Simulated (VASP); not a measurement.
**Si: single point with r2SCAN**

Si:

```xyz
16
Lattice="0.0000 5.4442 5.4442 5.4442 0.0000 5.4442 5.4442 5.4442 0.0000" Properties=species:S:1:pos:R:3 pbc="T T T"
Si    1.3715    1.3882    1.3776
Si    0.0328    0.0510   -0.0036
Si    4.1219    4.1576    1.3820
Si    2.7775    2.7628    0.0602
Si    4.0500    1.3545    4.0464
Si    2.7336   -0.0133    2.6819
Si    6.8309    4.0506    4.1032
Si    5.4680    2.7134    2.7019
Si    1.3509    4.0495    4.0986
Si   -0.0206    2.7432    2.7220
Si    4.0810    6.8796    4.1184
Si    2.7546    5.4690    2.7719
Si    4.1099    4.0801    6.7529
Si    2.7232    2.7050    5.4449
Si    6.8101    6.7615    6.7924
Si    5.4582    5.4367    5.3920
```

- Program: VASP 6.6.1
- Task: single point
- Functional: r2SCAN
- Potentials or basis: VASP PAW PBE potentials, release 64 (Si)
- Cutoff: 520 eV
- k mesh: 2 × 2 × 2
- Occupations: fermi-dirac, width 0.02 eV
- Spin: no spin polarisation
- Dipole correction: no
- Further INCAR settings: LREAL = Auto; ALGO = Normal; EDIFF = 1e-06; NBANDS = 46

- Pressure: 0.3 GPa
- Largest force: 0.612 eV/Å
- Band gap on the k mesh: 0.81 eV

Forces in eV/Å, atoms in the order of the input:
```
Si   0.094  0.055 -0.015
Si  -0.242 -0.144 -0.277
Si   0.245 -0.152  0.176
Si  -0.420  0.146  0.096
Si   0.497  0.126  0.101
Si  -0.181 -0.279  0.211
Si   0.169  0.093 -0.489
Si  -0.167 -0.005  0.110
Si   0.230  0.566 -0.034
Si   0.207 -0.020 -0.120
Si   0.140 -0.518 -0.169
Si  -0.404 -0.129 -0.030
Si  -0.219  0.118  0.148
Si  -0.078 -0.175 -0.046
Si   0.132  0.157  0.177
Si  -0.004  0.161  0.161
```

Stress tensor (GPa, compression positive):
```
 0.31 -0.03  0.10
-0.03  0.30  0.40
 0.10  0.40  0.33
```

Levels at points of the mesh, in eV from the valence-band top:
```
           k point  band 28  band 29  band 30  band 31  band 32  band 33  band 34  band 35  band 36  band 37
(0.00, 0.00, 0.00)    -1.29    -1.22    -0.12    -0.05     0.00     0.80     0.82     0.84     0.86     0.89
(0.50, 0.00, 0.00)    -2.30    -0.91    -0.87    -0.86    -0.76     1.59     1.65     1.67     1.72     1.74
(0.00, 0.50, 0.00)    -2.31    -0.94    -0.89    -0.83    -0.78     1.60     1.64     1.67     1.71     1.72
(0.00, 0.00, 0.50)    -2.35    -0.94    -0.91    -0.83    -0.81     1.63     1.64     1.65     1.66     1.70
(0.50, 0.50, 0.50)    -2.22    -0.94    -0.88    -0.80    -0.75     1.56     1.61     1.71     1.74     1.76
(0.50, 0.50, 0.00)    -2.00    -1.50    -1.47    -1.42    -1.40     1.25     1.27     2.62     2.62     2.66
(0.00, 0.50, 0.50)    -1.99    -1.52    -1.46    -1.42    -1.40     1.25     1.27     2.59     2.64     2.66
(0.50, 0.00, 0.50)    -2.00    -1.48    -1.46    -1.45    -1.40     1.25     1.27     2.62     2.63     2.65
```

It took 5.1 min on 1 thread of Intel(R) Xeon(R) 6975P-C (Granite Rapids) (shared host), peak memory 0.53 GiB.

Caveat: the k points lie up to 0.50 Å⁻¹ apart; the atoms stand as in a frame of molecular dynamics; the PAW data sets were made with another functional, which shifts forces and pressure a little. A k mesh can miss the band edges.
